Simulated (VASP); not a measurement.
# Te2W in VASP: notebook

Runs on Te2W. Level: PBE+D3(BJ). Tasks: single point.

All numbers are computed with VASP 6.6.1; they aren't measurements. Logs are shortened: lines on timing, memory, paths and dates and some standing lists are left out, and cuts for length are marked.

## 1. The cell of the first run

The cell holds a slab with vacuum, 3 atoms: a = 3.451 Å, b = 3.451 Å, c = 32.000 Å, α = 90.00°, β = 90.00°, γ = 120.00°.

## 2. Single point, PBE+D3(BJ)

INCAR

```
SYSTEM = Te2W
PREC = Accurate
ENCUT = 400
EDIFF = 1E-6
ISMEAR = 0
SIGMA = 0.02
LREAL = .False.
LASPH = .True.
NELM = 120
ALGO = Normal
ISIF = 2
LWAVE = .False.
LCHARG = .False.
LDIPOL = .True.
IDIPOL = 3
DIPOL = 0.5 0.5 0.500
GGA = PE
IVDW = 12
NBANDS = 20
GGA_COMPAT = .False.
NELMDL = -8
```

KPOINTS

```
regular mesh
0
Gamma
  9 9 1
  0 0 0
```

POSCAR

```
Te2W
1.0
    3.4510000000      0.0000000000      0.0000000000
   -1.7255000000      2.9886536685      0.0000000000
    0.0000000000      0.0000000000     32.0000000000
W Te
1 2
Direct
    0.0000000000      0.0000000000      0.5000000000
    0.3333333333      0.6666666667      0.5594687500
    0.3333333333      0.6666666667      0.4405312500
```

Potentials or basis: VASP PAW PBE potentials, release 64 (W_sv, Te).

On the command line:

```
$ cat potpaw_PBE.64/W_sv/POTCAR potpaw_PBE.64/Te/POTCAR > POTCAR
$ mpirun -np 1 vasp_std > vasp.out
```

OUTCAR:

```text
SYSTEM = Te2W
   PREC = Accurate
   ENCUT = 400
   EDIFF = 1E-6
   ISMEAR = 0
   LREAL = .False.
   LASPH = .True.
   NELM = 120
   ISIF = 2
   GGA = PE
   IVDW = 12
   NELMDL = -8
 IVDW          = 12

 ion  position               nearest neighbor table
   1  0.000  0.000  0.500-   2 2.76   3 2.76   2 2.76   3 2.76   2 2.76   3 2.76
   2  0.333  0.667  0.559-   1 2.76   1 2.76   1 2.76
   3  0.333  0.667  0.441-   1 2.76   1 2.76   1 2.76

  LATTYP: Found a hexagonal cell.
 ALAT       =     3.4510000000
 C/A-ratio  =     9.2726745871

  Lattice vectors:

 A1 = (   3.4510000000,   0.0000000000,   0.0000000000)
 A2 = (  -1.7255000000,   2.9886536685,   0.0000000000)
 A3 = (   0.0000000000,   0.0000000000,  32.0000000000)

Analysis of symmetry for initial positions (statically):
=====================================================================
 Subroutine PRICEL returns:
 Original cell was already a primitive cell.

 Routine SETGRP: Setting up the symmetry group for a
 hexagonal supercell.

 Subroutine GETGRP returns: Found 12 space group operations
 (whereof 12 operations were pure point group operations)
 out of a pool of 24 trial point group operations.

The static configuration has the point symmetry D_3h.

Analysis of symmetry for dynamics (positions and initial velocities):
=====================================================================
 Subroutine PRICEL returns:
 Original cell was already a primitive cell.

 Routine SETGRP: Setting up the symmetry group for a
 hexagonal supercell.

 Subroutine GETGRP returns: Found 12 space group operations
 (whereof 12 operations were pure point group operations)
 out of a pool of 24 trial point group operations.

The dynamic configuration has the point symmetry D_3h.

 Subroutine INISYM returns: Found 12 space group operations
 (whereof 12 operations are pure point group operations),
 and found     1 'primitive' translations

----------------------------------------------------------------------------------------

                                     Primitive cell

  volume of cell :     330.0430

  direct lattice vectors                    reciprocal lattice vectors
     3.451000000  0.000000000  0.000000000     0.289771081  0.167299412  0.000000000
    -1.725500000  2.988653669  0.000000000     0.000000000  0.334598823  0.000000000
     0.000000000  0.000000000 32.000000000     0.000000000  0.000000000  0.031250000

  length of vectors
     3.451000000  3.451000000 32.000000000     0.334598823  0.334598823  0.031250000

  position of ions in fractional coordinates (direct lattice)
     0.000000000  0.000000000  0.500000000
     0.333333333  0.666666667  0.559468750
     0.333333333  0.666666667  0.440531250

  ion indices of the primitive-cell ions
   primitive index   ion index
                 1           1
                 2           2
                 3           3

----------------------------------------------------------------------------------------

 KPOINTS: regular mesh

Automatic generation of k-mesh.
 Grid dimensions read from file:
 generate k-points for:    9    9    1

 Generating k-lattice:

  Cartesian coordinates                     Fractional coordinates (reciprocal lattice)
     0.032196787  0.018588824  0.000000000     0.111111111 -0.000000000  0.000000000
     0.000000000  0.037177647  0.000000000     0.000000000  0.111111111  0.000000000
     0.000000000  0.000000000  0.031250000     0.000000000  0.000000000  1.000000000

  Length of vectors
     0.037177647  0.037177647  0.031250000

  Shift w.r.t. Gamma in fractional coordinates (k-lattice)
     0.000000000  0.000000000  0.000000000

 Subroutine IBZKPT returns following result:
 ===========================================

 Found     12 irreducible k-points:

 Following reciprocal coordinates:
            Coordinates               Weight
  0.000000  0.000000  0.000000      1.000000
  0.111111 -0.000000  0.000000      6.000000
  0.222222  0.000000  0.000000      6.000000
  0.333333 -0.000000  0.000000      6.000000
  0.444444  0.000000  0.000000      6.000000
  0.111111  0.111111  0.000000      6.000000
  0.222222  0.111111  0.000000     12.000000
  0.333333  0.111111  0.000000     12.000000
  0.444444  0.111111  0.000000      6.000000
  0.222222  0.222222  0.000000      6.000000
  0.333333  0.222222  0.000000     12.000000
  0.333333  0.333333  0.000000      2.000000
   k-points           NKPTS =     12   k-points in BZ     NKDIM =     12   number of bands    NBANDS=     20
   number of dos      NEDOS =    301   number of ions     NIONS =      3
   total plane-waves  NPLWV = 120960
   dimension x,y,z NGX =    24 NGY =   24 NGZ =  210
   dimension x,y,z NGXF=    48 NGYF=   48 NGZF=  420
   ions per type =               1   2
   NGX,Y,Z   is equivalent  to a cutoff of  11.56, 11.56, 10.91 a.u.
   NGXF,Y,Z  is equivalent  to a cutoff of  23.12, 23.12, 21.82 a.u.
 SYSTEM =  Te2W
   PREC   = accura    normal or accurate (medium, high low for compatibility)
   ISTART =      0    job   : 0-new  1-cont  2-samecut
   ICHARG =      2    charge: 1-file 2-atom 10-const
   ISPIN  =      1    spin polarized calculation?
   LNONCOLLINEAR =      F non collinear calculations
   LSORBIT =      F    spin-orbit coupling
   LASPH  =      T    aspherical Exc in radial PAW
   ENCUT  =  400.0 eV  29.40 Ry    5.42 a.u.   5.63  5.63 52.18*2*pi/ulx,y,z
   NELM   =    120;   NELMIN=  2; NELMDL= -8     # of ELM steps
   EDIFF  = 0.1E-05   stopping-criterion for ELM
   LREAL  =      F    real-space projection
   EDIFFG = 0.1E-04   stopping-criterion for IOM
   NSW    =      0    number of steps for IOM
   IBRION =     -1    ionic relax: 0-MD 1-quasi-New 2-CG
   NFREE  =      0    steps in history (QN), initial steepest desc. (CG)
   ISIF   =      2    stress and relaxation
   ISYM   =      2    0-nonsym 1-usesym 2-fastsym
   POTIM  = 0.5000    time-step for ionic-motion
   TEBEG  =    0.0;   TEEND  =   0.0 temperature during run
   PSTRESS=    0.0 pullay stress
   NELECT =      26.0000    total number of electrons
   NUPDOWN=      -1.0000    fix difference up-down
   EMIN   =  10.00;   EMAX   =-10.00  energy-range for DOS
   EFERMI =   0.00;   METHOD = LEGACY
   ISMEAR =     0;   SIGMA  =   0.02  broadening in eV -4-tet -1-fermi 0-gaus
   EFERMI_NEDOS =   21; number of points for ismear=-14 and -15
   IALGO  =     38    algorithm
   IMIX   =      4    mixing-type and parameters
     AMIX     =   0.40;   BMIX     =  1.00
     AMIX_MAG =   1.60;   BMIX_MAG =  1.00
  volume/ion in A,a.u.               =     110.01       742.41
  Fermi-wavevector in a.u.,A,eV,Ry     =   0.701793  1.326197  6.701054  0.492514
  Thomas-Fermi vector in A             =   1.786317
   LORBIT       =      0    0 simple, 1 ext, 2 COOP (PROOUT), +10 PAW based schemes
   GGA     = PE    functional components
   LHFCALC =     F    Hartree Fock is set to
   AEXX    =    0.0000 exact exchange contribution
   IVDW    =    12    specifies the selected vdW correction
   LEPSILON=     F    determine dielectric tensor
   LRPA    =     F    only Hartree local field effects (RPA)
 non-spin polarized calculation
 Gauss-broadening in eV      SIGMA  =   0.02
  energy-cutoff  :      400.00
  volume of cell :      330.04
 maximum number of plane-waves:      6045
 NGX is ok and might be reduce to    24
   NGX = 11   NGY = 11   NGZ =105

 dipolmoment           0.000000      0.000000      0.000000 electrons x Angstroem

 number of electron      26.0000001 magnetization

 dipolmoment           0.000000      0.000000     -0.000000 electrons x Angstroem

 Free energy of the ion-electron system (eV)
  ---------------------------------------------------
  ext. energy  EPLUGINS =         0.00000000
  ---------------------------------------------------
  free energy    TOTEN  =       -19.33958307 eV

  energy without entropy =      -19.33958307  energy(sigma->0) =      -19.33958307

 E-fermi :  -1.4052     XC(G=0):  -2.7625

 val. band max:       -1.6782439084   @ k =   0.3333   0.3333   0.0000
 cond. band min:      -0.5059047788   @ k =   0.2222   0.1111   0.0000
 fundamental gap:      1.1723391295
 Fermi energy:        -1.4051974383

 k-point     1 :       0.0000    0.0000    0.0000
  band No.  band energies     occupation
      1     -75.6176      2.00000
      2     -39.8715      2.00000
      3     -39.7350      2.00000
      4     -39.7350      2.00000
      5     -14.8729      2.00000
      6     -13.8979      2.00000
[... 12 lines left out ...]
     19       2.3761      0.00000
     20       2.8676      0.00000

 k-point     2 :       0.1111   -0.0000    0.0000
  band No.  band energies     occupation
      1     -75.6171      2.00000
      2     -39.8686      2.00000
      3     -39.7503      2.00000
      4     -39.7387      2.00000
      5     -14.6787      2.00000
      6     -13.7597      2.00000
[... 12 lines left out ...]
     19       2.6048      0.00000
     20       3.0824      0.00000

 k-point     3 :       0.2222    0.0000    0.0000
  band No.  band energies     occupation
      1     -75.6156      2.00000
      2     -39.8613      2.00000
      3     -39.7888      2.00000
      4     -39.7480      2.00000
      5     -14.1241      2.00000
      6     -13.3668      2.00000
[... 12 lines left out ...]
     19       3.2399      0.00000
     20       3.6871      0.00000

 k-point     4 :       0.3333   -0.0000    0.0000
  band No.  band energies     occupation
      1     -75.6140      2.00000
      2     -39.8529      2.00000
      3     -39.8323      2.00000
      4     -39.7586      2.00000
      5     -13.3176      2.00000
      6     -12.8103      2.00000
[... 153 lines left out ...]
 k-point    11 :       0.3333    0.2222    0.0000
  band No.  band energies     occupation
      1     -75.6125      2.00000
      2     -39.8451      2.00000
      3     -39.8451      2.00000
      4     -39.7966      2.00000
      5     -12.2812      2.00000
      6     -12.1215      2.00000
[... 12 lines left out ...]
     19       4.2642      0.00000
     20       5.0463      0.00000

 k-point    12 :       0.3333    0.3333    0.0000
  band No.  band energies     occupation
      1     -75.6122      2.00000
      2     -39.8436      2.00000
      3     -39.8310      2.00000
      4     -39.8201      2.00000
      5     -12.0528      2.00000
      6     -11.9696      2.00000
[... 12 lines left out ...]
     19       3.4336      0.00000
     20       5.1432      0.00000

------------------------ aborting loop because EDIFF is reached ----------------------------------------

 vacuum level on the upper side and lower side of the slab       (xc-potential included)        -0.006        -0.006

 Edisp (eV)   -1.18476

 E8    (eV) :    -0.5911

  FORCE on cell =-STRESS in cart. coord.  units (eV):
  Direction    XX          YY          ZZ          XY          YZ          ZX
  --------------------------------------------------------------------------------------
  -------------------------------------------------------------------------------------
  Total       0.19056     0.19056    -2.81356    -0.00000    -0.00000    -0.00000
  in kB       0.92508     0.92508   -13.65830    -0.00000    -0.00000    -0.00000
  external pressure =       -3.94 kB  Pullay stress =        0.00 kB

 VOLUME and BASIS-vectors are now :
 -----------------------------------------------------------------------------
  energy-cutoff  :      400.00
  volume of cell :      330.04
      direct lattice vectors                 reciprocal lattice vectors
     3.451000000  0.000000000  0.000000000     0.289771081  0.167299412  0.000000000
    -1.725500000  2.988653669  0.000000000     0.000000000  0.334598823  0.000000000
     0.000000000  0.000000000 32.000000000     0.000000000  0.000000000  0.031250000

 POSITION                                       TOTAL-FORCE (eV/Angst)
 -----------------------------------------------------------------------------------
      0.00000      0.00000     16.00000        -0.000000      0.000000      0.000000
     -0.00000      1.99244     17.90300         0.000000      0.000000     -0.733992
     -0.00000      1.99244     14.09700         0.000000     -0.000000      0.733992
 -----------------------------------------------------------------------------------
    total drift:                                0.000000     -0.000000     -0.000000

  FREE ENERGIE OF THE ION-ELECTRON SYSTEM (eV)
  ---------------------------------------------------
  free  energy   TOTEN  =       -20.5243470841 eV

  energy  without entropy=      -20.5243470841  energy(sigma->0) =      -20.52434708

 vacuum level on the upper side and lower side of the slab         2.834         2.834
```

It used 100 s of CPU time on 1 thread of Intel(R) Xeon(R) Processor (Emerald Rapids), on a shared host.

Results:

```
Free energy                : -20.5243 eV
Largest force              : 0.734 eV/Å
Band gap on the k mesh     : 1.17 eV (least direct gap 1.50 eV)
Dispersion energy per atom : -0.395 eV
```

Forces on the atoms (eV/Å):
```
W    0.000  0.000  0.000
Te   0.000  0.000 -0.734
Te   0.000  0.000  0.734
```

Levels at points of the mesh, in eV from the valence-band top:
| k point | band 10 | band 11 | band 12 | band 13 | band 14 | band 15 | band 16 | band 17 |
| --- | --- | --- | --- | --- | --- | --- | --- | --- |
| (0.00, 0.00, 0.00) | -1.44 | -0.93 | -0.56 | -0.56 | 3.33 | 3.33 | 3.51 | 3.51 |

Caveat: spin-orbit coupling is left out, which moves the levels of the heavy elements.

## 3. Single point, PBE+D3(BJ)

This run uses another cell than the first one.

INCAR

```
ALGO = Normal ; DIPOL = 0.5 0.5 0.500
EDIFF = 1E-6 ; ENCUT = 400
GGA = PE ; GGA_COMPAT = False
IDIPOL = 3 ; ISIF = 2
ISMEAR = 0 ; IVDW = 12
LASPH = True ; LCHARG = False
LDIPOL = True ; LREAL = False
LWAVE = False ; NBANDS = 20
NELM = 120 ; NELMDL = -8
PREC = Accurate ; SIGMA = 0.02
```

KPOINTS

```
k-points
0
Gamma
  9 9 1
```

POSCAR

```
Te2W
1.0
    3.3340000000      0.0000000000      0.0000000000
   -1.6670000000      2.8873286962      0.0000000000
    0.0000000000      0.0000000000     32.0000000000
W Te
1 2
Direct
    0.0000000000      0.0000000000      0.5000000000
    0.3333333333      0.6666666667      0.5557656250
    0.3333333333      0.6666666667      0.4442343750
```

Potentials or basis: VASP PAW PBE potentials, release 64 (W_sv, Te).

On the command line:

```
$ cat potpaw_PBE.64/W_sv/POTCAR potpaw_PBE.64/Te/POTCAR > POTCAR
$ mpirun -np 1 vasp_std > vasp.out
```

It took 3.1 min on 1 thread of Intel Xeon 8481C, shared host; peak memory 0.35 GiB.

Results (log left out):

* Free energy: -20.1630 eV
* Largest force: 1.995 eV/Å
* Band gap on the k mesh: 1.51 eV (least direct gap 1.65 eV)
* Dispersion energy per atom: -0.436 eV

Forces in eV/Å, atoms in the order of the input:
```
W    0.000  0.000  0.000
Te   0.000  0.000  1.995
Te   0.000  0.000 -1.995
```

Levels at points of the mesh, in eV from the valence-band top:
| k point | band 9 | band 10 | band 11 | band 12 | band 13 | band 14 | band 15 | band 16 | band 17 | band 18 |
| --- | --- | --- | --- | --- | --- | --- | --- | --- | --- | --- |
| (0.00, 0.00, 0.00) | -1.78 | -1.78 | -0.93 | -0.67 | -0.67 | 4.00 | 4.00 | 4.03 | 4.22 | 4.40 |

Caveat: spin-orbit coupling is left out, which moves the levels of the heavy elements.

(Continued in part 2 of 2.)
